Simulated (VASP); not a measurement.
## Ga: electric field gradients with LDA

Crystal: Ga.

```
CELL_PARAMETERS angstrom
1.46908 -4.11849 0.00000
1.46908 4.11849 0.00000
0.00000 0.00000 3.21172
ATOMIC_POSITIONS crystal
Ga 0.86700 0.13300 0.25000
Ga 0.13300 0.86700 0.75000
```

* Program: VASP 6.6.1
* Task: electric field gradients
* Functional: LDA
* Potentials or basis: VASP PAW LDA potentials, release 64 (Ga_d)
* Cutoff: 520 eV
* k mesh: 12 × 12 × 10
* Occupations: fermi-dirac, width 0.08 eV
* Spin: no spin polarisation
* Dipole correction: no
* Further INCAR settings: ALGO = Normal; EDIFF = 1e-08; NBANDS = 20

- Pressure: -5.3 GPa
- Largest force: 0.160 eV/Å
- Band gap on the k mesh: zero (bands 13 and 14 overlap by 8.98 eV)
- Largest electric field gradient by atom: Ga -26.5 V/Å²

Forces in eV/Å, atoms in the order of the input:
```
Ga   0.000  0.160  0.000
Ga   0.000 -0.160  0.000
```

Stress tensor (GPa, compression positive):
```
-7.05  0.00  0.00
 0.00 -4.57  0.00
 0.00  0.00 -4.29
```

Levels at points of the mesh, in eV from the Fermi level:
| k point | band 10 | band 11 | band 12 | band 13 | band 14 | band 15 | band 16 | band 17 |
| --- | --- | --- | --- | --- | --- | --- | --- | --- |
| (0.00, 0.00, 0.00) | -14.74 | -10.94 | -2.13 | -1.75 | 2.81 | 6.56 | 7.54 | 8.45 |
| (0.50, 0.00, 0.00) | -14.79 | -6.63 | -5.23 | -1.64 | -0.49 | 6.19 | 6.43 | 8.58 |
| (0.50, 0.50, 0.00) | -14.80 | -8.98 | -8.36 | 4.96 | 5.59 | 5.66 | 6.73 | 6.87 |
| (0.00, 0.00, 0.50) | -14.81 | -7.24 | -7.24 | 1.84 | 1.84 | 2.38 | 2.38 | 9.88 |
| (0.50, 0.00, 0.50) | -14.78 | -3.10 | -3.10 | -1.54 | -1.54 | 1.83 | 1.83 | 4.20 |
| (0.50, 0.50, 0.50) | -14.86 | -5.57 | -5.57 | -4.01 | -4.01 | 9.21 | 9.21 | 10.96 |

Electric field gradients, principal values (V/Å²):
```tsv
atom	least	middle	greatest (by size)
1 Ga	10.525	16.004	-26.528
2 Ga	10.525	16.004	-26.528
```

Wall time 90 s on 1 thread of Intel(R) Xeon(R) Platinum 8488C (Sapphire Rapids) (shared host), peak memory 0.27 GiB.

Caveat: the cell stands under tension; without QUAD_EFG the Cq values of the log hold for a quadrupole moment of 1 mb, not for the nuclei.
